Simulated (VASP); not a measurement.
# Cr3CN: single point with r2SCAN

Crystal: Cr3CN.

```
Cr C N
1.0
     5.00900    0.00000    0.00000
     0.00000    5.00900    0.00000
     0.00000    0.00000    3.73881
Cr C N
6 2 2
Direct
  0.20410 0.70410 0.06550
  0.70410 0.79590 0.93450
  0.79590 0.29590 0.06550
  0.29590 0.20410 0.93450
  0.00000 0.00000 0.50000
  0.50000 0.50000 0.50000
  0.00000 0.50000 0.54800
  0.50000 0.00000 0.45200
  0.00000 0.00000 0.00000
  0.50000 0.50000 0.00000
```

```
Program             : VASP 6.6.1
Task                : single point
Functional          : r2SCAN
Potentials or basis : VASP PAW PBE potentials, release 64 (Cr_pv, C, N)
Cutoff              : 660 eV
k mesh              : 5 × 5 × 7
Occupations         : methfessel-paxton, width 0.0101 eV
Spin                : no spin polarisation
```

```
Pressure               : 5.9 GPa
Largest force          : 2.924 eV/Å
Band gap on the k mesh : zero (bands 45 and 46 overlap by 0.90 eV)
```

Forces in eV/Å, atoms in the order of the input:
```
Cr  -1.637 -1.637  1.787
Cr  -1.637  1.637 -1.787
Cr   1.637  1.637  1.787
Cr   1.637 -1.637 -1.787
Cr   0.000  0.000  0.000
Cr   0.000  0.000  0.000
C    0.000  0.000 -0.118
C    0.000  0.000  0.118
N    0.000  0.000  0.000
N    0.000  0.000  0.000
```

Stress tensor (GPa, compression positive):
```
8.07 0.00 0.00
0.00 8.07 0.00
0.00 0.00 1.58
```

Levels at points of the mesh, in eV from the Fermi level:
| k point | band 43 | band 44 | band 45 | band 46 | band 47 | band 48 |
| --- | --- | --- | --- | --- | --- | --- |
| (0.00, 0.00, 0.00) | -0.44 | -0.37 | -0.29 | -0.29 | 0.32 | 0.42 |

Wall time 15 min on 1 thread of Oxide Virtual Turin-like Processor (shared host), peak memory 0.3 GiB.

Caveat: the stress differs along the axes, from 2 to 8 GPa; the PAW data sets were made with another functional, which shifts forces and pressure a little; the run has no spin polarisation. With open d or f shells a metallic result of r2SCAN can be an artefact of self-interaction; +U or a hybrid may open a gap.
